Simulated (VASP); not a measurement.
# HfMo2As4 in VASP: a series of runs

HfMo2As4 is run at these levels: PBE; tasks: single point.

Program: VASP 6.6.1. These are calculated values, not measurements. Logs are shortened: lines on timing, memory, paths and dates and some standing lists are left out, and cuts for length are marked.

## Step 1: The cell of the first run

The typed cell holds 7 atoms: a = 6.024 Å, b = 6.024 Å, c = 4.429 Å, α = 90.00°, β = 90.00°, γ = 90.00°.

The cell was generated, and may not be a known phase.

## Step 2: Single point, PBE

Contents of INCAR:

```
SYSTEM = HfMo2As4
PREC = Accurate ; ENCUT = 500
EDIFF = 1E-6 ; ISMEAR = 0
SIGMA = 0.2 ; LREAL = .False.
LASPH = .True. ; NELM = 120
ALGO = Normal ; ISIF = 2
LWAVE = .False. ; LCHARG = .False.
GGA = PE ; NBANDS = 38
GGA_COMPAT = .False.
```

Contents of KPOINTS:

```
regular mesh
0
Gamma
  3 3 4
  0 0 0
```

Contents of POSCAR:

```
HfMo2As4
1.0
    6.0237608769      0.0000000000      0.0000000000
    0.0000000000      6.0237608769      0.0000000000
    0.0000000000      0.0000000000      4.4291565752
Hf Mo As
1 2 4
Direct
    0.0000000000      0.0000000000      0.0423878461
    0.5000000000      0.0000000000      1.0417810505
    0.0000000000      0.5000000000      1.0417810505
    0.7899955450      0.5000000000      0.5420238808
    0.2100044550      0.5000000000      0.5420238808
    0.5000000000      0.7899955450      0.5420238808
    0.5000000000      0.2100044550      0.5420238808
```

Potentials or basis: VASP PAW PBE potentials, release 64 (Hf_pv, Mo_sv, As).

The run is started by

```
> cat potpaw_PBE.64/Hf_pv/POTCAR potpaw_PBE.64/Mo_sv/POTCAR potpaw_PBE.64/As/POTCAR > POTCAR
> mpirun -np 1 vasp_std > vasp.out
```

OUTCAR:

```text
SYSTEM = HfMo2As4
   PREC = Accurate
   ENCUT = 500
   EDIFF = 1E-6
   ISMEAR = 0
   LREAL = .False.
   LASPH = .True.
   NELM = 120
   ISIF = 2
   GGA = PE

 ion  position               nearest neighbor table
   1  0.000  0.000  0.042-   2 3.01   3 3.01   3 3.01   2 3.01
   2  0.500  0.000  0.042-   6 2.55   7 2.55   6 2.55   7 2.55   1 3.01   1 3.01
   3  0.000  0.500  0.042-   4 2.55   5 2.55   4 2.55   5 2.55   1 3.01   1 3.01
   4  0.790  0.500  0.542-   6 2.47   7 2.47   5 2.53   3 2.55   3 2.55
   5  0.210  0.500  0.542-   6 2.47   7 2.47   4 2.53   3 2.55   3 2.55
   6  0.500  0.790  0.542-   4 2.47   5 2.47   7 2.53   2 2.55   2 2.55
   7  0.500  0.210  0.542-   4 2.47   5 2.47   6 2.53   2 2.55   2 2.55

  LATTYP: Found a simple tetragonal cell.
 ALAT       =     6.0237608769
 C/A-ratio  =     0.7352809425

  Lattice vectors:

 A1 = (   6.0237608769,   0.0000000000,   0.0000000000)
 A2 = (   0.0000000000,   6.0237608769,   0.0000000000)
 A3 = (   0.0000000000,   0.0000000000,   4.4291565752)

Analysis of symmetry for initial positions (statically):
=====================================================================
 Subroutine PRICEL returns:
 Original cell was already a primitive cell.

 Routine SETGRP: Setting up the symmetry group for a
 simple tetragonal supercell.

 Subroutine GETGRP returns: Found  8 space group operations
 (whereof  8 operations were pure point group operations)
 out of a pool of 16 trial point group operations.

The static configuration has the point symmetry C_4v.

Analysis of symmetry for dynamics (positions and initial velocities):
=====================================================================
 Subroutine PRICEL returns:
 Original cell was already a primitive cell.

 Routine SETGRP: Setting up the symmetry group for a
 simple tetragonal supercell.

 Subroutine GETGRP returns: Found  8 space group operations
 (whereof  8 operations were pure point group operations)
 out of a pool of 16 trial point group operations.

The dynamic configuration has the point symmetry C_4v.

 Subroutine INISYM returns: Found  8 space group operations
 (whereof  8 operations are pure point group operations),
 and found     1 'primitive' translations

----------------------------------------------------------------------------------------

                                     Primitive cell

  volume of cell :     160.7150

  direct lattice vectors                    reciprocal lattice vectors
     6.023760877  0.000000000  0.000000000     0.166009246  0.000000000  0.000000000
     0.000000000  6.023760877  0.000000000     0.000000000  0.166009246  0.000000000
     0.000000000  0.000000000  4.429156575     0.000000000  0.000000000  0.225776620

  length of vectors
     6.023760877  6.023760877  4.429156575     0.166009246  0.166009246  0.225776620

  position of ions in fractional coordinates (direct lattice)
     0.000000000  0.000000000  0.042387846
     0.500000000  0.000000000  0.041781050
     0.000000000  0.500000000  0.041781050
     0.789995545  0.500000000  0.542023881
     0.210004455  0.500000000  0.542023881
     0.500000000  0.789995545  0.542023881
     0.500000000  0.210004455  0.542023881

  ion indices of the primitive-cell ions
   primitive index   ion index
                 1           1
                 2           2
                 3           3
                 4           4
                 5           5
                 6           6
                 7           7

----------------------------------------------------------------------------------------

 KPOINTS: regular mesh

Automatic generation of k-mesh.
 Grid dimensions read from file:
 generate k-points for:    3    3    4

 Generating k-lattice:

  Cartesian coordinates                     Fractional coordinates (reciprocal lattice)
     0.055336415  0.000000000  0.000000000     0.333333333  0.000000000  0.000000000
     0.000000000  0.055336415  0.000000000     0.000000000  0.333333333  0.000000000
     0.000000000  0.000000000  0.056444155     0.000000000  0.000000000  0.250000000

  Length of vectors
     0.055336415  0.055336415  0.056444155

  Shift w.r.t. Gamma in fractional coordinates (k-lattice)
     0.000000000  0.000000000  0.000000000

 Subroutine IBZKPT returns following result:
 ===========================================

 Found      9 irreducible k-points:

 Following reciprocal coordinates:
            Coordinates               Weight
  0.000000  0.000000  0.000000      1.000000
  0.333333  0.000000  0.000000      4.000000
  0.333333  0.333333  0.000000      4.000000
  0.000000  0.000000  0.250000      2.000000
  0.333333  0.000000  0.250000      8.000000
  0.333333  0.333333  0.250000      8.000000
  0.000000  0.000000  0.500000      1.000000
  0.333333  0.000000  0.500000      4.000000
  0.333333  0.333333  0.500000      4.000000
   k-points           NKPTS =      9   k-points in BZ     NKDIM =      9   number of bands    NBANDS=     38
   number of dos      NEDOS =    301   number of ions     NIONS =      7
   total plane-waves  NPLWV =  73728
   dimension x,y,z NGX =    48 NGY =   48 NGZ =   32
   dimension x,y,z NGXF=    96 NGYF=   96 NGZF=   64
   ions per type =               1   2   4
   NGX,Y,Z   is equivalent  to a cutoff of  13.25, 13.25, 12.01 a.u.
   NGXF,Y,Z  is equivalent  to a cutoff of  26.49, 26.49, 24.02 a.u.
 SYSTEM =  HfMo2As4
   PREC   = accura    normal or accurate (medium, high low for compatibility)
   ISTART =      0    job   : 0-new  1-cont  2-samecut
   ICHARG =      2    charge: 1-file 2-atom 10-const
   ISPIN  =      1    spin polarized calculation?
   LNONCOLLINEAR =      F non collinear calculations
   LSORBIT =      F    spin-orbit coupling
   LASPH  =      T    aspherical Exc in radial PAW
   ENCUT  =  500.0 eV  36.75 Ry    6.06 a.u.  10.98 10.98  8.08*2*pi/ulx,y,z
   NELM   =    120;   NELMIN=  2; NELMDL= -5     # of ELM steps
   EDIFF  = 0.1E-05   stopping-criterion for ELM
   LREAL  =      F    real-space projection
   EDIFFG = 0.1E-04   stopping-criterion for IOM
   NSW    =      0    number of steps for IOM
   IBRION =     -1    ionic relax: 0-MD 1-quasi-New 2-CG
   NFREE  =      0    steps in history (QN), initial steepest desc. (CG)
   ISIF   =      2    stress and relaxation
   ISYM   =      2    0-nonsym 1-usesym 2-fastsym
   POTIM  = 0.5000    time-step for ionic-motion
   TEBEG  =    0.0;   TEEND  =   0.0 temperature during run
   PSTRESS=    0.0 pullay stress
   NELECT =      58.0000    total number of electrons
   NUPDOWN=      -1.0000    fix difference up-down
   EMIN   =  10.00;   EMAX   =-10.00  energy-range for DOS
   EFERMI =   0.00;   METHOD = LEGACY
   ISMEAR =     0;   SIGMA  =   0.20  broadening in eV -4-tet -1-fermi 0-gaus
   EFERMI_NEDOS =   21; number of points for ismear=-14 and -15
   IALGO  =     38    algorithm
   IMIX   =      4    mixing-type and parameters
     AMIX     =   0.40;   BMIX     =  1.00
     AMIX_MAG =   1.60;   BMIX_MAG =  1.00
  volume/ion in A,a.u.               =      22.96       154.94
  Fermi-wavevector in a.u.,A,eV,Ry     =   1.165553  2.202576 18.483700  1.358514
  Thomas-Fermi vector in A             =   2.302077
   LORBIT       =      0    0 simple, 1 ext, 2 COOP (PROOUT), +10 PAW based schemes
   GGA     = PE    functional components
   LHFCALC =     F    Hartree Fock is set to
   AEXX    =    0.0000 exact exchange contribution
   IVDW    =     0    specifies the selected vdW correction
   LEPSILON=     F    determine dielectric tensor
   LRPA    =     F    only Hartree local field effects (RPA)
 non-spin polarized calculation
 Gauss-broadening in eV      SIGMA  =   0.20
  energy-cutoff  :      500.00
  volume of cell :      160.72
 maximum number of plane-waves:      4117
 NGX is ok and might be reduce to    48

 number of electron      58.0000008 magnetization

 Free energy of the ion-electron system (eV)
  ---------------------------------------------------
  ext. energy  EPLUGINS =         0.00000000
  ---------------------------------------------------
  free energy    TOTEN  =       -45.14691664 eV

  energy without entropy =      -44.96492076  energy(sigma->0) =      -45.05591870

 E-fermi :   5.3902     XC(G=0): -10.1895

 val. band max:        5.3825105023   @ k =   0.3333   0.3333   0.2500
 cond. band min:       5.4315384722   @ k =   0.3333   0.0000   0.2500
 fundamental gap:      0.0490279698
 Fermi energy:         5.3901853812

 k-point     1 :       0.0000    0.0000    0.0000
  band No.  band energies     occupation
      1     -55.1646      2.00000
      2     -55.1642      2.00000
      3     -29.3527      2.00000
      4     -29.3508      2.00000
      5     -29.3485      2.00000
      6     -29.3485      2.00000
[... 30 lines left out ...]
     37       8.5745      0.00000
     38       8.9827      0.00000

 k-point     2 :       0.3333    0.0000    0.0000
  band No.  band energies     occupation
      1     -55.1645      2.00000
      2     -55.1643      2.00000
      3     -29.3522      2.00000
      4     -29.3512      2.00000
      5     -29.3484      2.00000
      6     -29.3482      2.00000
[... 30 lines left out ...]
     37       8.2631      0.00000
     38       8.3616      0.00000

 k-point     3 :       0.3333    0.3333    0.0000
  band No.  band energies     occupation
      1     -55.1645      2.00000
      2     -55.1644      2.00000
      3     -29.3519      2.00000
      4     -29.3514      2.00000
      5     -29.3513      2.00000
      6     -29.3451      2.00000
[... 30 lines left out ...]
     37       7.3804      0.00000
     38       8.1431      0.00000

 k-point     4 :       0.0000    0.0000    0.2500
  band No.  band energies     occupation
      1     -55.1644      2.00000
      2     -55.1640      2.00000
      3     -29.3619      2.00000
      4     -29.3596      2.00000
      5     -29.3480      2.00000
      6     -29.3480      2.00000
[... 30 lines left out ...]
     37       8.6203      0.00000
     38       8.9080      0.00000

 k-point     5 :       0.3333    0.0000    0.2500
  band No.  band energies     occupation
      1     -55.1644      2.00000
      2     -55.1642      2.00000
      3     -29.3612      2.00000
      4     -29.3601      2.00000
      5     -29.3478      2.00000
      6     -29.3477      2.00000
[... 30 lines left out ...]
     37       8.2597      0.00000
     38       8.2623      0.00000

 k-point     6 :       0.3333    0.3333    0.2500
  band No.  band energies     occupation
      1     -55.1643      2.00000
      2     -55.1642      2.00000
      3     -29.3609      2.00000
      4     -29.3603      2.00000
      5     -29.3508      2.00000
      6     -29.3447      2.00000
[... 30 lines left out ...]
     37       7.5020      0.00000
     38       7.8730      0.00000

 k-point     7 :       0.0000    0.0000    0.5000
  band No.  band energies     occupation
      1     -55.1643      2.00000
      2     -55.1639      2.00000
      3     -29.3710      2.00000
      4     -29.3684      2.00000
      5     -29.3475      2.00000
      6     -29.3475      2.00000
[... 30 lines left out ...]
     37       8.3730      0.00000
     38       8.3730      0.00000

 k-point     8 :       0.3333    0.0000    0.5000
  band No.  band energies     occupation
      1     -55.1642      2.00000
      2     -55.1640      2.00000
      3     -29.3703      2.00000
      4     -29.3690      2.00000
      5     -29.3473      2.00000
      6     -29.3472      2.00000
[... 30 lines left out ...]
     37       7.5841      0.00000
     38       8.0260      0.00000

 k-point     9 :       0.3333    0.3333    0.5000
  band No.  band energies     occupation
      1     -55.1641      2.00000
      2     -55.1641      2.00000
      3     -29.3699      2.00000
      4     -29.3692      2.00000
      5     -29.3502      2.00000
      6     -29.3442      2.00000
[... 30 lines left out ...]
     37       7.3218      0.00000
     38       7.5329      0.00000

------------------------ aborting loop because EDIFF is reached ----------------------------------------

  FORCE on cell =-STRESS in cart. coord.  units (eV):
  Direction    XX          YY          ZZ          XY          YZ          ZX
  --------------------------------------------------------------------------------------
  -------------------------------------------------------------------------------------
  Total        0.0847529      0.0847529      0.0485361      0.0000000      0.0000000      0.0000000
  in kB        0.8449061      0.8449061      0.4838591      0.0000000      0.0000000      0.0000000
  external PRESSURE =       0.7245571 kB  Pullay stress =       0.0000000 kB

 VOLUME and BASIS-vectors are now :
 -----------------------------------------------------------------------------
  energy-cutoff  :      500.00
  volume of cell :      160.72
      direct lattice vectors                 reciprocal lattice vectors
     6.023760877  0.000000000  0.000000000     0.166009246  0.000000000  0.000000000
     0.000000000  6.023760877  0.000000000     0.000000000  0.166009246  0.000000000
     0.000000000  0.000000000  4.429156575     0.000000000  0.000000000  0.225776620

 POSITION                                       TOTAL-FORCE (eV/Angst)
 -----------------------------------------------------------------------------------
      0.00000      0.00000      0.18774         0.000000      0.000000     -0.006238
      3.01188      0.00000      0.18505         0.000000      0.000000      0.018825
      0.00000      3.01188      0.18505         0.000000      0.000000      0.018825
      4.75874      3.01188      2.40071        -0.005574     -0.000000     -0.007853
      1.26502      3.01188      2.40071         0.005574      0.000000     -0.007853
      3.01188      4.75874      2.40071         0.000000     -0.005574     -0.007853
      3.01188      1.26502      2.40071        -0.000000      0.005574     -0.007853
 -----------------------------------------------------------------------------------
    total drift:                                0.000000      0.000000     -0.000217

  FREE ENERGIE OF THE ION-ELECTRON SYSTEM (eV)
  ---------------------------------------------------
  free  energy   TOTEN  =       -45.1469166408 eV

  energy  without entropy=      -44.9649207611  energy(sigma->0) =      -45.05591870
```

Wall time 64 s (1 thread of Intel Xeon (Emerald Rapids), shared host); peak memory 0.28 GiB.

Results:

* Free energy: -45.1469 eV
* Pressure: 0.1 GPa
* Largest force: 0.019 eV/Å
* Band gap on the k mesh: zero (bands 29 and 30 overlap by 0.43 eV)

Forces on the atoms (eV/Å):
```
Hf   0.000  0.000 -0.006
Mo   0.000  0.000  0.019
Mo   0.000  0.000  0.019
As  -0.006  0.000 -0.008
As   0.006  0.000 -0.008
As   0.000 -0.006 -0.008
As   0.000  0.006 -0.008
```

Levels at points of the mesh, in eV from the Fermi level:
```
           k point  band 25  band 26  band 27  band 28  band 29  band 30  band 31  band 32  band 33  band 34
(0.00, 0.00, 0.00)    -1.00    -1.00    -0.55    -0.38    -0.36    -0.31    -0.30     0.41     2.44     2.44
(0.00, 0.00, 0.50)    -1.64    -1.64    -1.01    -0.46    -0.46     0.38     0.62     1.42     1.91     2.25
```

Caveat: spin-orbit coupling is left out, which moves the levels of the heavy elements.

## Step 3: Single point, PBE

This run uses another cell than the first one, of 33.32 Å³/atom.

Contents of INCAR:

```
SYSTEM = HfMo2As4
PREC = Accurate
ENCUT = 500
EDIFF = 1E-6
ISMEAR = 0
SIGMA = 0.2
LREAL = .False.
LASPH = .True.
NELM = 120
ALGO = Normal
ISIF = 2
LWAVE = .False.
LCHARG = .False.
GGA = PE
NBANDS = 38
GGA_COMPAT = .False.
```

Contents of KPOINTS:

```
Automatic mesh
0
Gamma
  3 3 3
  0 0 0
```

Contents of POSCAR:

```
HfMo2As4
1.0
    6.8496484983      0.0000000000      0.0000000000
    0.0000000000      6.8496484983      0.0000000000
    0.0000000000      0.0000000000      4.9719393578
Hf Mo As
1 2 4
Direct
    0.0000000000      0.0000000000      0.5000000000
    0.5000000000      0.5000000000      0.0000000000
    0.0000000000      0.0000000000      0.0000000000
    0.2524603875      0.2524603875      0.0000000000
    0.7475396125      0.7475396125      0.0000000000
    0.7475396125      0.2524603875      0.0000000000
    0.2524603875      0.7475396125      0.0000000000
```

Potentials or basis: VASP PAW PBE potentials, release 64 (Hf_pv, Mo_sv, As).

The run is started by

```
> cat potpaw_PBE.64/Hf_pv/POTCAR potpaw_PBE.64/Mo_sv/POTCAR potpaw_PBE.64/As/POTCAR > POTCAR
> mpirun -np 1 vasp_std > vasp.out
```

Run time: 70 s. Hardware: 1 thread of Intel Xeon 8481C, shared host; peak memory 0.31 GiB.

It converged, with:

- Free energy: -44.8482 eV
- Pressure: -0.2 GPa
- Band gap on the k mesh: zero (bands 29 and 30 overlap by 0.36 eV)

Stress tensor (GPa, compression positive):
```
-0.11  0.00  0.00
 0.00 -0.11  0.00
 0.00  0.00 -0.27
```

Levels at points of the mesh, in eV from the Fermi level:
```
           k point  band 26  band 27  band 28  band 29  band 30  band 31
(0.00, 0.00, 0.00)    -1.21    -1.21    -0.57     0.09     0.18     0.90
```

Caveat: the k points lie up to 0.42 Å⁻¹ apart; spin-orbit coupling is left out, which moves the levels of the heavy elements.

The gap in the log of VASP goes by the Fermi energy; the results here count the filled bands.